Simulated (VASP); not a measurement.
# HC8Cl in VASP: further runs, part 2 of 2

VASP 6.6.1.

## 3. Single point, PBE+D3(BJ)

Input file INCAR:

```
SYSTEM = HC8Cl
  PREC = Accurate
  ENCUT = 520
  EDIFF = 1E-6
  ISMEAR = 0
  SIGMA = 0.1
  LREAL = .False.
  LASPH = .True.
  NELM = 120
  ALGO = Normal
  ISIF = 2
  LWAVE = .False.
  LCHARG = .True.
  LDIPOL = .True.
  IDIPOL = 3
  DIPOL = 0.5 0.5 0.256
  GGA = PE
  IVDW = 12
  LELF = .True.
  LVHAR = .True.
  LVACPOTAV = .True.
  NBANDS = 31
  GGA_COMPAT = .False.
  NELMDL = -8
```

Input file KPOINTS:

```
regular mesh
0
Gamma
  6 6 1
  0 0 0
```

Input file POSCAR:

```
HC8Cl
1.0
    4.9314011751      0.0000000000      0.0000000000
   -2.4657005876      4.2707186939      0.0000000000
    0.0000000000      0.0000000000     18.0000000000
C Cl H
8 1 1
Direct
    0.1666666667      0.3333333333      0.2222222222
    0.1666666667      0.8333333333      0.2222222222
    0.6666666667      0.3333333333      0.2222222222
    0.6666666667      0.8333333333      0.2222222222
    0.3333333333      0.1666666667      0.2222222222
    0.3333333333      0.6666666667      0.2222222222
    0.8333333333      0.1666666667      0.2222222222
    0.8333333333      0.6666666667      0.2222222222
    0.0358721973      0.3333333333      0.3888888889
    0.2974611360      0.3333333333      0.3888888889
```

Potentials or basis: VASP PAW PBE potentials, release 64 (C, Cl, H).

On the command line:

```console
> cat potpaw_PBE.64/C/POTCAR potpaw_PBE.64/Cl/POTCAR potpaw_PBE.64/H/POTCAR > POTCAR
> mpirun -np 1 vasp_std > vasp.out
```

OUTCAR:

```text
SYSTEM = HC8Cl
   PREC = Accurate
   ENCUT = 520
   EDIFF = 1E-6
   ISMEAR = 0
   LREAL = .False.
   LASPH = .True.
   NELM = 120
   ISIF = 2
   GGA = PE
   IVDW = 12
   NELMDL = -8
 IVDW          = 12

 ion  position               nearest neighbor table
   1  0.167  0.333  0.222-   5 1.42   7 1.42   6 1.42
   2  0.167  0.833  0.222-   6 1.42   8 1.42   5 1.42
   3  0.667  0.333  0.222-   7 1.42   5 1.42   8 1.42
   4  0.667  0.833  0.222-   8 1.42   6 1.42   7 1.42
   5  0.333  0.167  0.222-   1 1.42   3 1.42   2 1.42
   6  0.333  0.667  0.222-   2 1.42   4 1.42   1 1.42
   7  0.833  0.167  0.222-   3 1.42   1 1.42   4 1.42
   8  0.833  0.667  0.222-   4 1.42   2 1.42   3 1.42
   9  0.036  0.333  0.389-  10 1.29
  10  0.297  0.333  0.389-   9 1.29

  LATTYP: Found a hexagonal cell.
 ALAT       =     4.9314011751
 C/A-ratio  =     3.6500782153

  Lattice vectors:

 A1 = (   4.9314011751,   0.0000000000,   0.0000000000)
 A2 = (  -2.4657005876,   4.2707186939,   0.0000000000)
 A3 = (   0.0000000000,   0.0000000000,  18.0000000000)

Analysis of symmetry for initial positions (statically):
=====================================================================
 Subroutine PRICEL returns:
 Original cell was already a primitive cell.

 Routine SETGRP: Setting up the symmetry group for a
 hexagonal supercell.

 Subroutine GETGRP returns: Found  1 space group operations
 (whereof  1 operations were pure point group operations)
 out of a pool of 24 trial point group operations.

The static configuration has the point symmetry C_1 .

Analysis of symmetry for dynamics (positions and initial velocities):
=====================================================================
 Subroutine PRICEL returns:
 Original cell was already a primitive cell.

 Routine SETGRP: Setting up the symmetry group for a
 hexagonal supercell.

[... 146 lines left out ...]
 non-spin polarized calculation
 Gauss-broadening in eV      SIGMA  =   0.10
  energy-cutoff  :      520.00
  volume of cell :      379.09
 maximum number of plane-waves:     10258
 NGX is ok and might be reduce to    40
   NGX = 19   NGY = 19   NGZ = 67

 dipolmoment           0.000000      0.000000     -0.006770 electrons x Angstroem

 number of electron      39.9999999 magnetization

 dipolmoment           0.000000      0.000000      0.016503 electrons x Angstroem

 Free energy of the ion-electron system (eV)
  ---------------------------------------------------
  ext. energy  EPLUGINS =         0.00000000
  ---------------------------------------------------
  free energy    TOTEN  =       -79.74205978 eV

  energy without entropy =      -79.73585100  energy(sigma->0) =      -79.73895539

 E-fermi :  -2.0880     XC(G=0):  -3.2420

 val. band max:       -2.0978254658   @ k =   0.3333   0.3333   0.0000
 cond. band min:      -2.0782136891   @ k =   0.3333   0.3333   0.0000
 fundamental gap:      0.0196117766
 Fermi energy:        -2.0880195774

 k-point     1 :       0.0000    0.0000    0.0000
  band No.  band energies     occupation
      1     -21.6099      2.00000
      2     -19.1297      2.00000
      3     -16.3662      2.00000
      4     -16.3625      2.00000
      5     -16.3540      2.00000
      6     -15.3247      2.00000
[... 669 lines left out ...]
     30       4.3332      0.00000
     31       4.5888      0.00000

------------------------ aborting loop because EDIFF is reached ----------------------------------------

 Edisp (eV)   -0.92226

 E8    (eV) :    -0.2837

  FORCE on cell =-STRESS in cart. coord.  units (eV):
  Direction    XX          YY          ZZ          XY          YZ          ZX
  --------------------------------------------------------------------------------------
  -------------------------------------------------------------------------------------
  Total      -0.02370     0.01284     1.45669     0.12225     0.06413    -0.04870
  in kB      -0.10018     0.05428     6.15652     0.51665     0.27105    -0.20582
  external pressure =        2.04 kB  Pullay stress =        0.00 kB

 VOLUME and BASIS-vectors are now :
 -----------------------------------------------------------------------------
  energy-cutoff  :      520.00
  volume of cell :      379.09
      direct lattice vectors                 reciprocal lattice vectors
     4.931401175  0.000000000  0.000000000     0.202782123  0.117076313  0.000000000
    -2.465700588  4.270718694  0.000000000     0.000000000  0.234152627  0.000000000
     0.000000000  0.000000000 18.000000000     0.000000000  0.000000000  0.055555556

 POSITION                                       TOTAL-FORCE (eV/Angst)
 -----------------------------------------------------------------------------------
      0.00000      1.42357      4.00000         0.016396      0.010737     -0.250552
     -1.23285      3.55893      4.00000         0.024821     -0.014273      0.022777
      2.46570      1.42357      4.00000         0.068913     -0.013556     -0.008676
      1.23285      3.55893      4.00000        -0.007600      0.058076     -0.017879
      1.23285      0.71179      4.00000        -0.060526     -0.001078     -0.023554
     -0.00000      2.84715      4.00000        -0.013112     -0.026083     -0.075452
      3.69855      0.71179      4.00000        -0.016923     -0.038537     -0.202145
      2.46570      2.84715      4.00000         0.004300      0.003263      0.045164
     -0.64500      1.42357      7.00000         0.122462      0.022385      0.508374
      0.64500      1.42357      7.00000        -0.138730     -0.000933      0.001942
 -----------------------------------------------------------------------------------
    total drift:                               -0.000021      0.000055      0.000514

  FREE ENERGIE OF THE ION-ELECTRON SYSTEM (eV)
  ---------------------------------------------------
  free  energy   TOTEN  =       -80.6643222304 eV

  energy  without entropy=      -80.6581134460  energy(sigma->0) =      -80.66121784

 vacuum level on the upper side and lower side of the slab         2.335         2.194
```

OSZICAR:

```text
N       E                     dE             d eps       ncg     rms          rms(c)
DAV:   1     0.342423048098E+03    0.34242E+03   -0.15149E+04  1248   0.984E+02
DAV:   2    -0.294882828512E+02   -0.37191E+03   -0.35273E+03  1815   0.232E+02
DAV:   3    -0.835781756443E+02   -0.54090E+02   -0.53875E+02  1554   0.973E+01
[... 18 lines left out ...]
DAV:  22    -0.797420358853E+02   -0.52236E-04   -0.20624E-06  1236   0.524E-03    0.331E-03
DAV:  23    -0.797420534138E+02   -0.17528E-04   -0.56908E-07  1154   0.282E-03    0.264E-03
DAV:  24    -0.797420572861E+02   -0.38723E-05   -0.10016E-07  1172   0.139E-03    0.809E-04
DAV:  25    -0.797420589738E+02   -0.16877E-05   -0.26655E-08  1137   0.722E-04    0.397E-04
DAV:  26    -0.797420597795E+02   -0.80575E-06   -0.89053E-09  1098   0.475E-04
   1 F= -.80664322E+02 E0= -.80661218E+02  d E =-.620878E-02
```

stdout:

```text
POSCAR found type information on POSCAR C ClH
 POSCAR found :  3 types and      10 ions
 scaLAPACK will be used
 LDA part: xc-table for (Slater+PW92), standard interpolation
 POSCAR, INCAR and KPOINTS ok, starting setup
 FFT: planning ... GRIDC
 FFT: planning ... GRID_SOFT
 FFT: planning ... GRID
 WAVECAR not read
 entering main loop
 -----------------------------------------------------------------------------
|                                                                             |
|           W    W    AA    RRRRR   N    N  II  N    N   GGGG   !!!           |
|           W    W   A  A   R    R  NN   N  II  NN   N  G    G  !!!           |
|           W    W  A    A  R    R  N N  N  II  N N  N  G       !!!           |
|           W WW W  AAAAAA  RRRRR   N  N N  II  N  N N  G  GGG   !            |
|           WW  WW  A    A  R   R   N   NN  II  N   NN  G    G                |
|           W    W  A    A  R    R  N    N  II  N    N   GGGG   !!!           |
|                                                                             |
|     Did not find any points to average over, which means that no vacuum     |
|     field-free region was found. Please increase the size of  your cell     |
|     in the dimension of the dipole correction to obtain accurate            |
|     workfunction values.                                                    |
|                                                                             |
 -----------------------------------------------------------------------------
```

Run time: 16 min. Hardware: 1 thread of Intel Xeon 8259CL, shared host; peak memory 0.61 GiB.

What came out:

* Free energy: -80.6643 eV
* Largest force: 0.523 eV/Å
* Band gap on the k mesh: 0.02 eV
* Dispersion energy per atom: -0.092 eV

Forces in eV/Å, atoms in the order of the input:
```
C    0.016  0.011 -0.251
C    0.025 -0.014  0.023
C    0.069 -0.014 -0.009
C   -0.008  0.058 -0.018
C   -0.061 -0.001 -0.024
C   -0.013 -0.026 -0.075
C   -0.017 -0.039 -0.202
C    0.004  0.003  0.045
Cl   0.122  0.022  0.508
H   -0.139 -0.001  0.002
```

Levels at points of the mesh, in eV from the valence-band top:
| k point | band 17 | band 18 | band 19 | band 20 | band 21 | band 22 | band 23 | band 24 |
| --- | --- | --- | --- | --- | --- | --- | --- | --- |
| (0.00, 0.00, 0.00) | -3.02 | -2.37 | -2.34 | -2.24 | 1.61 | 1.67 | 1.69 | 2.20 |
| (0.50, 0.00, 0.00) | -3.90 | -3.81 | -2.69 | -2.56 | 2.80 | 2.81 | 4.41 | 5.09 |
| (0.00, 0.50, 0.00) | -3.98 | -3.78 | -2.72 | -2.61 | 2.54 | 2.81 | 2.86 | 5.42 |
| (0.50, 0.50, 0.00) | -3.91 | -3.77 | -2.68 | -2.60 | 2.80 | 2.82 | 4.41 | 5.09 |

## 4. Single point, PBE+D3(BJ)

Input file INCAR:

```
ALGO     = Normal         # electronic algorithm
DIPOL    = 0.5 0.5 0.235
EDIFF    = 1E-6           # SCF threshold, eV
ENCUT    = 520            # plane-wave cutoff, eV
GGA      = PE             # functional
GGA_COMPAT= False        
IDIPOL   = 3            
ISIF     = 2              # what is computed and relaxed
ISMEAR   = 0              # smearing method
IVDW     = 12             # dispersion correction
LASPH    = True           # aspherical terms in the spheres
LCHARG   = False          # write CHGCAR
LDIPOL   = True         
LREAL    = False          # projectors in reciprocal space
LWAVE    = False          # write WAVECAR
NBANDS   = 31             # bands
NELM     = 120            # most SCF steps
NELMDL   = -8           
PREC     = Accurate       # precision mode
SIGMA    = 0.1            # smearing width, eV
```

Input file KPOINTS:

```
k-points
0
Gamma
  6 6 1
```

Changes to POSCAR since step 3:

```diff
@@ -16,3 +16,3 @@
     0.8333333333      0.6666666667      0.2222222222
-    0.0358721973      0.3333333333      0.3888888889
-    0.2974611360      0.3333333333      0.3888888889
+    0.0206635381      0.3333333333      0.2844444444
+    0.3126697953      0.3333333333      0.2844444444
```

On the command line:

```console
> cat potpaw_PBE.64/C/POTCAR potpaw_PBE.64/Cl/POTCAR potpaw_PBE.64/H/POTCAR > POTCAR
> mpirun -np 1 vasp_std > vasp.out
```

It took 16 min on 1 thread of Intel Xeon 8259CL, shared host; peak memory 0.61 GiB.

The run converged. Its results:

| Item | Value |
| --- | --- |
| Free energy | -59.3438 eV |
| Largest force | 43.094 eV/Å |
| Band gap on the k mesh | 0.15 eV (least direct gap 0.31 eV) |
| Dispersion energy per atom | -0.092 eV |

Forces on the atoms (eV/Å):
```
C    10.347   1.633 -23.598
C    -0.460  -0.058  -0.676
C    -3.524   2.019  -4.565
C    -0.428  -2.985  -1.131
C     3.399  -1.145   0.578
C     1.808   7.121  -4.006
C    -9.401  -9.381 -13.014
C     0.076   0.202  -0.844
Cl   -7.595   3.352  42.287
H     5.778  -0.758   4.970
```

Levels at points of the mesh, in eV from the valence-band top:
```tsv
k point	band 16	band 17	band 18	band 19	band 20	band 21	band 22	band 23	band 24	band 25
(0.00, 0.00, 0.00)	-4.70	-4.59	-3.94	-1.75	-1.15	1.03	1.44	2.10	2.24	2.95
(0.50, 0.00, 0.00)	-6.21	-4.74	-4.20	-2.08	-0.23	0.15	3.14	3.86	4.19	4.33
(0.00, 0.50, 0.00)	-5.95	-5.15	-3.58	-1.56	-0.35	1.09	1.66	3.26	3.64	4.18
(0.50, 0.50, 0.00)	-6.02	-4.95	-3.76	-1.82	-0.59	1.14	2.69	3.12	3.46	4.07
```

## 5. Summary

```csv
cell,gap on the mesh (eV),largest force (eV/Å)
"as given, atomic positions A",0.50,7.32
"as given, atomic positions B",0.02,0.52
"as given, atomic positions C",0.15,43.09
```

Alike in all rows: task single point; level PBE+D3(BJ); potentials or basis VASP PAW PBE potentials, release 64 (C, Cl, H); no spin polarisation; k mesh 6 × 6 × 1; cutoff (eV) 520; smearing gaussian 0.1 eV.

Total energies depend on the potentials used, so only differences within one code and one set of settings carry meaning.
